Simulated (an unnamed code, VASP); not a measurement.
**Two plane-wave programs on ZnS**

POSCAR

```
ZnS
1.0
    3.7496209221      0.0000000000      0.0000000000
   -1.8748104611      3.2472669731      0.0000000000
    0.0000000000      0.0000000000      6.2457351519
Zn S
2 2
Direct
    0.3333333333      0.6666666667      0.0053880718
    0.6666666667      0.3333333333      0.5053880718
    0.3333333333      0.6666666667      0.3796119282
    0.6666666667      0.3333333333      0.8796119282
```

Contents of INCAR.step1:

```
SYSTEM = ZnS
  ALGO = Normal
  EDIFF = 1E-4
  ENCUT = 520
  GGA = PE
  ISMEAR = 0
  LASPH = .TRUE.
  LCHARG = .FALSE.
  LREAL = .FALSE.
  LWAVE = .TRUE.
  NBANDS = 26
  NELM = 80
  PREC = Accurate
  SIGMA = 0.05
```

The input INCAR.step2:

```
SYSTEM = ZnS
  ALGO = Normal
  EDIFF = 1E-7
  ENCUT = 520
  ISIF = 2
  ISMEAR = 0
  ISTART = 1
  LASPH = .TRUE.
  LCHARG = .FALSE.
  LMIXTAU = .TRUE.
  LREAL = .FALSE.
  LWAVE = .FALSE.
  METAGGA = R2SCAN
  NBANDS = 26
  NELM = 80
  PREC = Accurate
  SIGMA = 0.05
```

KPOINTS

```
k-points
0
G
  6 6 4
  0 0 0
```

Input for the unnamed code:

```yaml
crystal:
  lattice:
    - [3.7496209221, 0.0, 0.0]
    - [-1.8748104611, 3.2472669731, 0.0]
    - [0.0, 0.0, 6.2457351519]
  atoms:
    - { symbol: Zn, position: [0.3333333333, 0.6666666667, 0.0053880718] }
    - { symbol: Zn, position: [0.6666666667, 0.3333333333, 0.5053880718] }
    - { symbol: S, position: [0.3333333333, 0.6666666667, 0.3796119282] }
    - { symbol: S, position: [0.6666666667, 0.3333333333, 0.8796119282] }
basis:
  ecutwfc: 500
kpoints:
  mp_grid: { grid: [6, 6, 4] }
hamiltonian:
  xc: r2scan
scf:
  occupations: { method: gaussian, width: 0.05 }
output:
  forces: true
  stress: true
  eigenvalues: true
```

Change from the starting cell: strain -0.0150 x Voigt [1, 1, 0, 0, 0, 0], atoms carried along.

Alike in both runs: task single point; functional r2SCAN; k mesh 6 × 6 × 4; occupations gaussian, width 0.05 eV; no spin polarisation.

```csv
,VASP,unnamed code
version,VASP 6.6.1,unnamed code
potentials or method,"VASP PAW PBE potentials, release 64 (Zn, S)","scalar-relativistic, plane waves, PAW"
plane-wave cutoff (eV),520,500
valence electrons in the cell,36,36
```

VASP gave:

| Quantity | Value |
| --- | --- |
| gap on the k mesh at the Fermi level (eV) | 2.89 |
| least direct gap on the mesh (eV) | 2.89 |
| pressure (GPa) | 2.6 |
| traceless stress, the component that is largest in VASP (GPa) | -1.66 |
| rms of the force components (eV/Å) | 0.069 |

Problem. Which values does the unnamed code return?

Solution. gap on the k mesh at the Fermi level (eV): 2.88; least direct gap on the mesh (eV): 2.88; pressure (GPa): 2.5; traceless stress, the component that is largest in VASP (GPa): -1.60; rms of the force components (eV/Å): 0.068.

VASP's potentials were made for PBE, not for r2SCAN. Atom by atom the forces differ by 0.001 eV/Å (rms over components). The functional is the same, so the differences come from potentials, cutoffs and numerics.

Run times:

- unnamed code: 6.6 s of wall time on 1 thread of an Intel Xeon at 2.7 GHz, started by `dft run input.yaml --threads 1 --pin off --max-ram 2560MiB --backend cpu --events-out ev --progress --plain --runs-dir out`.

Each run was timed once on a shared host, so it is rough. A run may also have computed things that aren't shown. The unnamed code was a development build.
